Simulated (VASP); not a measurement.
# NiF4 (Pm-3m) in VASP: a series of runs

NiF4 is run at these levels: PBE; tasks: single point, relaxation of cell and atoms.

Everything below comes from runs of VASP 6.6.1. Logs are shortened: lines on timing, memory, paths and dates and some standing lists are left out, and cuts for length are marked.

### Step 1. The cell of the first run

It takes space group Pm-3m (No. 221, cubic). Conventional cell: a = 3.771 Å, b = 3.771 Å, c = 3.771 Å, α = 90.00°, β = 90.00°, γ = 90.00°. Ni (site symmetry m-3m) has 6 F at 1.89 Å within 2.5 Å. Within 2.5 Å of F (site symmetry 4/mmm) lie 2 Ni at 1.89 Å. F (site symmetry m-3m) has 12 F at 2.67 Å and 8 Ni at 3.27 Å within 3.5 Å.

The cell was generated, and may not be a known phase.

### Step 2. Single point, PBE, collinear spin, ferromagnetic start

Contents of INCAR:

```
ALGO = Normal
EDIFF = 1E-6
ENCUT = 600
GGA = PE
GGA_COMPAT = False
ISIF = 2
ISMEAR = 0
ISPIN = 2
LASPH = True
LCHARG = False
LMAXMIX = 4
LORBIT = 11
LREAL = False
LWAVE = False
MAGMOM = 2 0 0 0 0
NBANDS = 31
NELM = 200
PREC = Accurate
SIGMA = 0.15
```

Contents of KPOINTS:

```
k-points
0
Gamma
  3 3 3
```

Contents of POSCAR:

```
NiF4
1.0
    3.7712388947      0.0000000000      0.0000000000
    0.0000000000      3.7712388947      0.0000000000
    0.0000000000      0.0000000000      3.7712388947
Ni F
1 4
Direct
    0.0000000000      0.0000000000      0.0000000000
    0.5000000000      0.0000000000      0.0000000000
    0.0000000000      0.5000000000      0.0000000000
    0.0000000000      0.0000000000      0.5000000000
    0.5000000000      0.5000000000      0.5000000000
```

Potentials or basis: VASP PAW PBE potentials, release 64 (Ni, F).

Command:

```bash
$ cat potpaw_PBE.64/Ni/POTCAR potpaw_PBE.64/F/POTCAR > POTCAR
$ mpirun -np 1 vasp_std > vasp.out
```

OUTCAR:

```text
EDIFF = 1E-6
   ENCUT = 600
   GGA = PE
   ISIF = 2
   ISMEAR = 0
   ISPIN = 2
   LASPH = True
   LORBIT = 11
   LREAL = False
   NELM = 200
   PREC = Accurate

 ion  position               nearest neighbor table
   1  0.000  0.000  0.000-   2 1.89   3 1.89   4 1.89   4 1.89   3 1.89   2 1.89
   2  0.500  0.000  0.000-   1 1.89   1 1.89
   3  0.000  0.500  0.000-   1 1.89   1 1.89
   4  0.000  0.000  0.500-   1 1.89   1 1.89
   5  0.500  0.500  0.500-

  LATTYP: Found a simple cubic cell.
 ALAT       =     3.7712388947

  Lattice vectors:

 A1 = (   3.7712388947,   0.0000000000,   0.0000000000)
 A2 = (   0.0000000000,   3.7712388947,   0.0000000000)
 A3 = (   0.0000000000,   0.0000000000,   3.7712388947)

Analysis of symmetry for initial positions (statically):
=====================================================================
 Subroutine PRICEL returns:
 Original cell was already a primitive cell.

 Routine SETGRP: Setting up the symmetry group for a
 simple cubic supercell.

 Subroutine GETGRP returns: Found 48 space group operations
 (whereof 48 operations were pure point group operations)
 out of a pool of 48 trial point group operations.

The static configuration has the point symmetry O_h .

Analysis of symmetry for dynamics (positions and initial velocities):
=====================================================================
 Subroutine PRICEL returns:
 Original cell was already a primitive cell.

 Routine SETGRP: Setting up the symmetry group for a
 simple cubic supercell.

 Subroutine GETGRP returns: Found 48 space group operations
 (whereof 48 operations were pure point group operations)
 out of a pool of 48 trial point group operations.

The dynamic configuration has the point symmetry O_h .

Analysis of structural, dynamic, and magnetic symmetry:
=====================================================================
 Subroutine PRICEL returns:
 Original cell was already a primitive cell.

 Routine SETGRP: Setting up the symmetry group for a
 simple cubic supercell.

 Subroutine GETGRP returns: Found 48 space group operations
 (whereof 48 operations were pure point group operations)
 out of a pool of 48 trial point group operations.

The overall configuration has the point symmetry O_h .

 Subroutine INISYM returns: Found 48 space group operations
 (whereof 48 operations are pure point group operations),
 and found     1 'primitive' translations

----------------------------------------------------------------------------------------

                                     Primitive cell

  volume of cell :      53.6355

  direct lattice vectors                    reciprocal lattice vectors
     3.771238895  0.000000000  0.000000000     0.265164851  0.000000000  0.000000000
     0.000000000  3.771238895  0.000000000     0.000000000  0.265164851  0.000000000
     0.000000000  0.000000000  3.771238895     0.000000000  0.000000000  0.265164851

  length of vectors
     3.771238895  3.771238895  3.771238895     0.265164851  0.265164851  0.265164851

  position of ions in fractional coordinates (direct lattice)
     0.000000000  0.000000000  0.000000000
     0.500000000  0.000000000  0.000000000
     0.000000000  0.500000000  0.000000000
     0.000000000  0.000000000  0.500000000
     0.500000000  0.500000000  0.500000000

  ion indices of the primitive-cell ions
   primitive index   ion index
                 1           1
                 2           2
                 3           3
                 4           4
                 5           5

----------------------------------------------------------------------------------------

 KPOINTS: k-points

Automatic generation of k-mesh.
 Grid dimensions read from file:
 generate k-points for:    3    3    3

 Generating k-lattice:

  Cartesian coordinates                     Fractional coordinates (reciprocal lattice)
     0.088388284  0.000000000  0.000000000     0.333333333  0.000000000  0.000000000
     0.000000000  0.088388284  0.000000000     0.000000000  0.333333333  0.000000000
     0.000000000  0.000000000  0.088388284     0.000000000  0.000000000  0.333333333

  Length of vectors
     0.088388284  0.088388284  0.088388284

  Shift w.r.t. Gamma in fractional coordinates (k-lattice)
     0.000000000  0.000000000  0.000000000

 Subroutine IBZKPT returns following result:
 ===========================================

 Found      4 irreducible k-points:

 Following reciprocal coordinates:
            Coordinates               Weight
  0.000000  0.000000  0.000000      1.000000
  0.333333  0.000000  0.000000      6.000000
  0.333333  0.333333  0.000000     12.000000
  0.333333  0.333333  0.333333      8.000000
   k-points           NKPTS =      4   k-points in BZ     NKDIM =      4   number of bands    NBANDS=     31
   number of dos      NEDOS =    301   number of ions     NIONS =      5
   total plane-waves  NPLWV =  27000
   dimension x,y,z NGX =    30 NGY =   30 NGZ =   30
   dimension x,y,z NGXF=    60 NGYF=   60 NGZF=   60
   ions per type =               1   4
   NGX,Y,Z   is equivalent  to a cutoff of  13.22, 13.22, 13.22 a.u.
   NGXF,Y,Z  is equivalent  to a cutoff of  26.45, 26.45, 26.45 a.u.
 SYSTEM =  unknown system
   PREC   = accura    normal or accurate (medium, high low for compatibility)
   ISTART =      0    job   : 0-new  1-cont  2-samecut
   ICHARG =      2    charge: 1-file 2-atom 10-const
   ISPIN  =      2    spin polarized calculation?
   LNONCOLLINEAR =      F non collinear calculations
   LSORBIT =      F    spin-orbit coupling
   LASPH  =      T    aspherical Exc in radial PAW
   ENCUT  =  600.0 eV  44.10 Ry    6.64 a.u.   7.53  7.53  7.53*2*pi/ulx,y,z
   NELM   =    200;   NELMIN=  2; NELMDL= -5     # of ELM steps
   EDIFF  = 0.1E-05   stopping-criterion for ELM
   LREAL  =      F    real-space projection
   EDIFFG = 0.1E-04   stopping-criterion for IOM
   NSW    =      0    number of steps for IOM
   IBRION =     -1    ionic relax: 0-MD 1-quasi-New 2-CG
   NFREE  =      0    steps in history (QN), initial steepest desc. (CG)
   ISIF   =      2    stress and relaxation
   ISYM   =      2    0-nonsym 1-usesym 2-fastsym
   POTIM  = 0.5000    time-step for ionic-motion
   TEBEG  =    0.0;   TEEND  =   0.0 temperature during run
   PSTRESS=    0.0 pullay stress
   NELECT =      38.0000    total number of electrons
   NUPDOWN=      -1.0000    fix difference up-down
   EMIN   =  10.00;   EMAX   =-10.00  energy-range for DOS
   EFERMI =   0.00;   METHOD = LEGACY
   ISMEAR =     0;   SIGMA  =   0.15  broadening in eV -4-tet -1-fermi 0-gaus
   EFERMI_NEDOS =   21; number of points for ismear=-14 and -15
   IALGO  =     38    algorithm
   IMIX   =      4    mixing-type and parameters
     AMIX     =   0.40;   BMIX     =  1.00
     AMIX_MAG =   1.60;   BMIX_MAG =  1.00
  volume/ion in A,a.u.               =      10.73        72.39
  Fermi-wavevector in a.u.,A,eV,Ry     =   1.459437  2.757936 28.979811  2.129956
  Thomas-Fermi vector in A             =   2.576004
   LORBIT       =     11    0 simple, 1 ext, 2 COOP (PROOUT), +10 PAW based schemes
   GGA     = PE    functional components
   LHFCALC =     F    Hartree Fock is set to
   AEXX    =    0.0000 exact exchange contribution
   IVDW    =     0    specifies the selected vdW correction
   LEPSILON=     F    determine dielectric tensor
   LRPA    =     F    only Hartree local field effects (RPA)
 spin polarized calculation
 Gauss-broadening in eV      SIGMA  =   0.15
  energy-cutoff  :      600.00
  volume of cell :       53.64
 maximum number of plane-waves:      1804
 NGX is ok and might be reduce to    30

 number of electron      38.0000043 magnetization       1.4844507

 Free energy of the ion-electron system (eV)
  ---------------------------------------------------
  ext. energy  EPLUGINS =         0.00000000
  ---------------------------------------------------
  free energy    TOTEN  =       -17.71643477 eV

  energy without entropy =      -17.64968268  energy(sigma->0) =      -17.68305872

 E-fermi :  -0.6106     XC(G=0): -10.3195

 val. band max:       -0.6258117217   @ k =   0.3333   0.3333   0.0000
 cond. band min:      -0.5894903894   @ k =   0.3333   0.0000   0.0000
 fundamental gap:      0.0363213323
 Fermi energy:        -0.6106448556

 spin component 1

 k-point     1 :       0.0000    0.0000    0.0000
  band No.  band energies     occupation
      1     -23.1180      1.00000
      2     -22.1212      1.00000
      3     -22.1212      1.00000
      4     -21.0555      1.00000
      5      -5.5159      1.00000
      6      -5.5159      1.00000
[... 23 lines left out ...]
     30      19.1274      0.00000
     31      19.1274      0.00000

 k-point     2 :       0.3333    0.0000    0.0000
  band No.  band energies     occupation
      1     -22.8622      1.00000
      2     -22.2461      1.00000
      3     -22.1145      1.00000
      4     -21.0941      1.00000
      5      -6.4560      1.00000
      6      -5.2738      1.00000
[... 23 lines left out ...]
     30      19.4218      0.00000
     31      20.1182      0.00000

 k-point     3 :       0.3333    0.3333    0.0000
  band No.  band energies     occupation
      1     -22.6422      1.00000
      2     -22.2269      1.00000
      3     -22.1882      1.00000
      4     -21.1381      1.00000
      5      -6.6629      1.00000
      6      -6.2059      1.00000
[... 23 lines left out ...]
     30      19.6629      0.00000
     31      20.6582      0.00000

 k-point     4 :       0.3333    0.3333    0.3333
  band No.  band energies     occupation
      1     -22.4642      1.00000
      2     -22.2161      1.00000
      3     -22.2161      1.00000
      4     -21.1511      1.00000
      5      -6.9219      1.00000
      6      -6.1741      1.00000
[... 23 lines left out ...]
     30      21.6171      0.00000
     31      22.3461      0.00000
 Fermi energy:        -0.6106448556

 spin component 2

 k-point     1 :       0.0000    0.0000    0.0000
  band No.  band energies     occupation
      1     -22.8857      1.00000
      2     -21.9108      1.00000
      3     -21.9108      1.00000
      4     -19.6928      1.00000
      5      -5.3790      1.00000
      6      -5.3790      1.00000
[... 23 lines left out ...]
     30      19.2016      0.00000
     31      19.2016      0.00000

 k-point     2 :       0.3333    0.0000    0.0000
  band No.  band energies     occupation
      1     -22.6446      1.00000
      2     -22.0245      1.00000
      3     -21.9040      1.00000
      4     -19.7278      1.00000
      5      -6.3499      1.00000
      6      -5.1579      1.00000
[... 23 lines left out ...]
     30      19.5148      0.00000
     31      20.1866      0.00000

 k-point     3 :       0.3333    0.3333    0.0000
  band No.  band energies     occupation
      1     -22.4305      1.00000
      2     -22.0180      1.00000
      3     -21.9741      1.00000
      4     -19.7550      1.00000
      5      -6.5744      1.00000
      6      -6.0880      1.00000
[... 23 lines left out ...]
     30      19.7661      0.00000
     31      20.8197      0.00000

 k-point     4 :       0.3333    0.3333    0.3333
  band No.  band energies     occupation
      1     -22.2541      1.00000
      2     -22.0071      1.00000
      3     -22.0071      1.00000
      4     -19.7576      1.00000
      5      -6.8483      1.00000
      6      -6.0573      1.00000
[... 23 lines left out ...]
     30      21.7280      0.00000
     31      22.4241      0.00000

------------------------ aborting loop because EDIFF is reached ----------------------------------------

  FORCE on cell =-STRESS in cart. coord.  units (eV):
  Direction    XX          YY          ZZ          XY          YZ          ZX
  --------------------------------------------------------------------------------------
  -------------------------------------------------------------------------------------
  Total       -0.0661518     -0.0661518     -0.0661518      0.0000000      0.0000000     -0.0000000
  in kB       -1.9760592     -1.9760592     -1.9760592      0.0000000      0.0000000     -0.0000000
  external PRESSURE =      -1.9760592 kB  Pullay stress =       0.0000000 kB

 VOLUME and BASIS-vectors are now :
 -----------------------------------------------------------------------------
  energy-cutoff  :      600.00
  volume of cell :       53.64
      direct lattice vectors                 reciprocal lattice vectors
     3.771238895  0.000000000  0.000000000     0.265164851  0.000000000  0.000000000
     0.000000000  3.771238895  0.000000000     0.000000000  0.265164851  0.000000000
     0.000000000  0.000000000  3.771238895     0.000000000  0.000000000  0.265164851

 POSITION                                       TOTAL-FORCE (eV/Angst)
 -----------------------------------------------------------------------------------
      0.00000      0.00000      0.00000         0.000000      0.000000      0.000000
      1.88562      0.00000      0.00000         0.000000      0.000000      0.000000
      0.00000      1.88562      0.00000         0.000000      0.000000      0.000000
      0.00000      0.00000      1.88562         0.000000      0.000000      0.000000
      1.88562      1.88562      1.88562         0.000000      0.000000      0.000000
 -----------------------------------------------------------------------------------
    total drift:                                0.000000     -0.000000      0.000000

  FREE ENERGIE OF THE ION-ELECTRON SYSTEM (eV)
  ---------------------------------------------------
  free  energy   TOTEN  =       -17.7164347680 eV

  energy  without entropy=      -17.6496826791  energy(sigma->0) =      -17.68305872

 total charge

# of ion       s       p       d       tot
------------------------------------------
    1        0.354   0.525   8.082   8.961
    2        1.741   4.286   0.000   6.027
    3        1.741   4.286   0.000   6.027
    4        1.741   4.286   0.000   6.027
    5        1.754   4.081   0.000   5.836
--------------------------------------------------
tot          7.331  17.464   8.082  32.877

 magnetization (x)

# of ion       s       p       d       tot
------------------------------------------
    1       -0.001  -0.002   0.324   0.321
    2        0.000   0.113   0.000   0.114
    3        0.000   0.113   0.000   0.114
    4        0.000   0.113   0.000   0.114
    5        0.003   0.707   0.000   0.711
--------------------------------------------------
tot          0.003   1.045   0.324   1.373
```

It took 45 s on 1 thread of Intel Xeon (Emerald Rapids), shared host; peak memory 0.19 GiB.

Results:

```
Free energy                                           : -17.7164 eV
Pressure                                              : -0.2 GPa
Net moment                                            : 1.48 μB per cell
Site moments                                          : Ni +0.32; F +0.11, +0.71 (each value once) μB
Valence electrons inside the program's atomic spheres : Ni 8.96; F 6.03, 5.84 (each value once)
```

Levels at points of the mesh, in eV from the Fermi level:
Spin up:
```tsv
k point	band 18	band 19	band 20	band 21	band 22	band 23
(0.00, 0.00, 0.00)	-1.13	-1.05	-1.05	-1.05	7.71	14.00
```
Spin down:
```
           k point  band 14  band 15  band 16  band 17  band 18  band 19  band 20  band 21  band 22  band 23
(0.00, 0.00, 0.00)    -1.37    -1.37    -1.37    -0.91    -0.91     0.07     0.07     0.07     7.84    14.16
```

Caveat: the k points lie up to 0.56 Å⁻¹ apart; a cell with one magnetic atom can't hold antiferromagnetic order, which such compounds often take; semilocal functionals often make such compounds metallic where correlation or magnetic order opens a gap, which also shifts bond lengths. With open d or f shells a metallic result of PBE can be an artefact of self-interaction; +U or a hybrid may open a gap.

### Step 3. Single point, PBE, collinear spin, ferromagnetic start

Contents of INCAR:

```
PREC = Accurate
ENCUT = 600
EDIFF = 1E-6
ISMEAR = 0
SIGMA = 0.15
LREAL = False
LASPH = True
NELM = 200
ALGO = Normal
ISIF = 2
LWAVE = False
LCHARG = False
ISPIN = 2
MAGMOM = 2 0 0 0 0
LORBIT = 11
LMAXMIX = 4
GGA = PE
NBANDS = 31
GGA_COMPAT = False
```

Contents of KPOINTS:

```
regular mesh
0
Gamma
  3 3 3
```

Contents of POSCAR:

```
NiF4
1.0
    3.7732138633      0.0000000000      0.0000000000
    0.0000000000      3.7732138633      0.0000000000
    0.0000000000      0.0000000000      3.7732138633
Ni F
1 4
Direct
    0.5000000000      0.5000000000      0.5000000000
    0.0000000000      0.0000000000      0.0000000000
    0.5000000000      0.5000000000      0.0000000000
    0.5000000000      0.0000000000      0.5000000000
    0.0000000000      0.5000000000      0.5000000000
```

Potentials or basis: VASP PAW PBE potentials, release 64 (Ni, F).

Command:

```bash
$ cat potpaw_PBE.64/Ni/POTCAR potpaw_PBE.64/F/POTCAR > POTCAR
$ mpirun -np 1 vasp_std > vasp.out
```

It took 56 s on 1 thread of Intel Xeon 8481C, shared host; peak memory 0.19 GiB.

The run converged. Its results:

```
Free energy                                           : -17.7163 eV
Pressure                                              : -0.3 GPa
Net moment                                            : 1.48 μB per cell
Site moments                                          : Ni +0.32; F +0.71, +0.11 (each value once) μB
Valence electrons inside the program's atomic spheres : Ni 8.96; F 5.83, 6.03 (each value once)
```

Levels at points of the mesh, in eV from the Fermi level:
Spin up:
| k point | band 17 | band 18 | band 19 | band 20 | band 21 | band 22 | band 23 | band 24 |
| --- | --- | --- | --- | --- | --- | --- | --- | --- |
| (0.00, 0.00, 0.00) | -1.13 | -1.13 | -1.06 | -1.06 | -1.06 | 7.70 | 13.99 | 15.93 |
Spin down:
```csv
k point,band 15,band 16,band 17,band 18,band 19,band 20,band 21,band 22
"(0.00, 0.00, 0.00)",-1.36,-1.36,-0.91,-0.91,0.07,0.07,0.07,7.83
```

Caveat: the k points lie up to 0.56 Å⁻¹ apart; a cell with one magnetic atom can't hold antiferromagnetic order, which such compounds often take; semilocal functionals often make such compounds metallic where correlation or magnetic order opens a gap, which also shifts bond lengths. With open d or f shells a metallic result of PBE can be an artefact of self-interaction; +U or a hybrid may open a gap.

(Part 1 of 2 ends here.)
